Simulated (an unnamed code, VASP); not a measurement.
Two plane-wave programs on Mg2Sn

```xyz
15
Lattice="4.7730 0.0000 0.0000 0.0000 6.7500 0.0000 0.0000 0.0000 23.5459" Properties=species:S:1:pos:R:3 pbc="T T T"
Sn    0.0000    0.0000    6.7199
Sn    2.3865    3.3750    9.3320
Sn    0.0000    0.0000   11.7730
Sn    2.3865    3.3750   14.2140
Sn    0.0000    0.0000   16.8260
Mg    2.3865    1.5505    7.0725
Mg    2.3865    5.1995    7.0725
Mg    0.0000    5.1450    9.2856
Mg    0.0000    1.6050    9.2856
Mg    2.3865    1.6787   11.7730
Mg    2.3865    5.0713   11.7730
Mg    0.0000    5.1450   14.2604
Mg    0.0000    1.6050   14.2604
Mg    2.3865    1.5505   16.4734
Mg    2.3865    5.1995   16.4734
```

Alike in both runs: functional PBE; k mesh 6 × 4 × 1; occupations gaussian, width 0.03 eV; no spin polarisation.

The unnamed code relaxed the structure, and its values are those at the end. VASP's run is a single point on that final structure, the one shown.

|  | VASP | unnamed code |
| --- | --- | --- |
| version | VASP 6.6.1 | unnamed code |
| potentials or method | VASP PAW PBE potentials, release 64 (Sn_d, Mg) | scalar-relativistic, plane waves, PAW |
| plane-wave cutoff (eV) | 520 | 420 |
| valence electrons in the cell | 90 | 170 |

VASP gave:

* gap on the k mesh at the Fermi level (eV): none
* rms of the force components (eV/Å): 0.004

What did the unnamed code give for the same quantities?

gap on the k mesh at the Fermi level (eV): none; rms of the force components (eV/Å): 0.003.

A gap of «none» marks a metal or a gap that the smearing closes. The functional is the same, so the differences come from potentials, cutoffs and numerics. VASP's potentials hold 90 valence electrons a cell and the unnamed code's 170, so a difference there can come from the potentials and not from the codes. The unnamed code's warnings: vacuum density over bound.

Run times:

|  | unnamed code | VASP |
| --- | --- | --- |
| wall time | 8.1 s | not given |
| run on | 2 threads | 1 core |
| processor | AMD EPYC 7R13 (Zen 3) | Intel Xeon 8259CL |
| GPUs | 1 NVIDIA H100 GPU | none |
| launch command | not recorded | `mpirun -np 1 vasp_std > vasp.out` |

Each time is that of a single run on a shared host, so it is rough. The unnamed code's time covers its whole relaxation, of 6 steps. The unnamed code was a development build. These times show the scale of the cost.
